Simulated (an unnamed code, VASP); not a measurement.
Ir: VASP beside the unnamed code

INCAR

```
PREC = Accurate
ENCUT = 520
EDIFF = 1E-6
ISMEAR = 1
SIGMA = 0.2
LREAL = F
LASPH = T
NELM = 80
ALGO = Normal
ISIF = 2
LWAVE = F
LCHARG = F
NBANDS = 10
```

KPOINTS

```
Automatic mesh
0
Gamma
  14 14 14
```

POSCAR

```
Ir
1.0
    0.0000000000      1.9060927672      1.9060927672
    1.9060927672      0.0000000000      1.9060927672
    1.9060927672      1.9060927672      0.0000000000
Ir
1
Direct
    0.0000000000      0.0000000000      0.0000000000
```

Input for the unnamed code:

```yaml
crystal:
  lattice:
    - [0.0, 1.9060927672, 1.9060927672]
    - [1.9060927672, 0.0, 1.9060927672]
    - [1.9060927672, 1.9060927672, 0.0]
  atoms:
    - { symbol: Ir, position: [0.0, 0.0, 0.0] }
hamiltonian:
  xc: lda
  pseudopotentials:
    kind: paw
    paw:
      Ir: "pseudopotentials/Ir.paw"
basis:
  ecutwfc: 420
  fft_grid_basis: typed
kpoints:
  mp_grid: { grid: [14, 14, 14], shift: [0, 0, 0] }
magnetization:
  spin_polarized: false
scf:
  occupations: { method: methfessel_paxton, width: 0.2 }
  lower_state_search: "off"
output:
  stress: true
  write_density: true
  write_potential: true
  elf: true
  volumetric_format: npy
```

Alike in both runs: task single point; functional LDA; k mesh 14 × 14 × 14; occupations methfessel-paxton of order 1, width 0.2 eV; no spin polarisation.

|  | VASP | unnamed code |
| --- | --- | --- |
| version | VASP 6.6.1 | unnamed code |
| potentials or method | VASP PAW LDA potentials, release 64 (Ir), cutoff 520 eV | plane waves (420 eV) with PAW, scalar-relativistic |
| valence electrons in the cell | 9 | 17 |

The unnamed code gave:

```
pressure (GPa) : -0.2
```

Task: Estimate VASP's values.

Result: Pressure (GPa): 2.4.

LDA's correlation is that of Perdew and Zunger in VASP and of Perdew and Wang (1992) in the unnamed code. VASP's potentials hold 9 valence electrons a cell and the unnamed code's 17, so a difference there can come from the potentials and not from the codes.

Spin-orbit coupling is off throughout.

Cost of the runs:

|  | VASP | unnamed code |
| --- | --- | --- |
| wall time | not given | 0.79 s |
| run on | 1 core | 2 threads |
| processor | Intel Xeon 6975P-C | Arm Neoverse V2 |
| launch command | `mpirun -np 1 vasp_std > vasp.out` | `dft run input.yaml --threads 2 --pin off --max-ram 5120MiB --backend cpu --events-out ev --progress --plain --runs-dir out` |

Each run was timed once on a shared host, so it is rough. A time includes anything else that the run computed. The unnamed code was a development build.
